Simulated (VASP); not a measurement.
# TiGa15As16 (a cell with a defect) (Ti_Ga m): single point with PBE

Crystal: TiGa15As16 (a cell with a defect) (Ti_Ga m).

```
Ga Ti As
1.0
    -5.66497    5.66497   -5.66497
     5.66497    5.66497    5.66497
     5.66497   -5.66497   -5.66497
Ga Ti As
15 1 16
Cartesian
  -0.0071 0.0260 0.0071
  5.6720 -2.8396 -2.8065
  5.6720 -0.0260 0.0071
  5.6579 2.8254 2.8065
  2.8065 -2.8396 -5.6720
  2.8065 2.8396 0.0071
  2.8325 5.6650 2.8325
  -0.0071 -0.0260 -5.6720
  -0.0071 2.8396 -2.8065
  0.0071 5.6909 -0.0071
  5.6720 2.8396 -2.8584
  -2.8065 2.8254 -5.6579
  -2.8325 5.6650 -2.8325
  2.8584 2.8396 -5.6720
  2.8325 5.6650 -2.8325
  2.8325 0.0000 -2.8325
  4.2390 -4.2441 -4.2390
  4.2500 -1.4175 -1.4150
  4.2390 1.4065 1.4116
  4.2534 4.2585 4.2390
  1.4150 -1.4175 -4.2500
  1.4150 1.4175 -1.4150
  1.4116 4.2585 1.4260
  7.0765 1.4065 -1.4260
  -1.4116 1.4065 -4.2390
  -1.4260 4.2585 -1.4116
  4.2500 1.4175 -4.2500
  4.2390 4.2441 -1.4260
  -4.2390 4.2585 -4.2534
  1.4260 1.4065 -7.0765
  1.4260 4.2441 -4.2390
  1.4260 7.0859 -1.4260
```

```json
{
 "Program": "VASP 6.6.1",
 "Task": "single point",
 "Functional": "PBE",
 "Potentials or basis": "VASP PAW PBE potentials, release 64 (Ga_d, Ti_sv, As)",
 "Cutoff": "400 eV",
 "k mesh": "1 × 1 × 1, shifted",
 "Occupations": "gaussian, width 0.01 eV",
 "Spin": "no spin polarisation",
 "Dipole correction": "no",
 "Charge": "-1",
 "Further INCAR settings": "LREAL = Auto; ALGO = Normal; EDIFF = 1e-06; NBANDS = 166; NELECT = 288.0"
}
```

| Quantity | Value |
| --- | --- |
| Largest force | 0.007 eV/Å |

Forces on the atoms (eV/Å):
```
Ga  -0.002 -0.006  0.002
Ga   0.002 -0.002 -0.006
Ga   0.002  0.006  0.002
Ga  -0.002 -0.002  0.006
Ga   0.006 -0.002 -0.002
Ga   0.006  0.002  0.002
Ga   0.000  0.000  0.000
Ga  -0.002  0.006 -0.002
Ga  -0.002  0.002 -0.006
Ga   0.002 -0.006 -0.002
Ga   0.002  0.002  0.006
Ga  -0.006 -0.002  0.002
Ga   0.000  0.000  0.000
Ga  -0.006  0.002 -0.002
Ga   0.000  0.000  0.000
Ti   0.000  0.000  0.000
As  -0.005  0.001  0.005
As   0.000  0.000  0.000
As  -0.005 -0.005 -0.001
As   0.001  0.005 -0.005
As   0.000  0.000  0.000
As   0.000  0.000  0.000
As  -0.001  0.005  0.005
As  -0.001 -0.005 -0.005
As   0.001 -0.005  0.005
As  -0.005  0.005  0.001
As   0.000  0.000  0.000
As  -0.005 -0.001 -0.005
As   0.005  0.005 -0.001
As   0.005 -0.005  0.001
As   0.005 -0.001  0.005
As   0.005  0.001 -0.005
```

Levels at points of the mesh, in eV from the Fermi level:
| k point | band 140 | band 141 | band 142 | band 143 | band 144 | band 145 | band 146 | band 147 |
| --- | --- | --- | --- | --- | --- | --- | --- | --- |
| (0.25, 0.25, 0.25) | -1.84 | -1.80 | -1.80 | -1.80 | 0.00 | 0.00 | 0.32 | 0.32 |

It took 2.5 min on 1 thread of Intel(R) Xeon(R) Platinum 8559C (Emerald Rapids), on a shared host, peak memory 0.57 GiB.

Caveat: the k points lie up to 0.78 Å⁻¹ apart; the cell carries a net charge on a neutralising background, which shifts energy and pressure; the cell is charged against a uniform background, so pressure and absolute levels hang on convention.
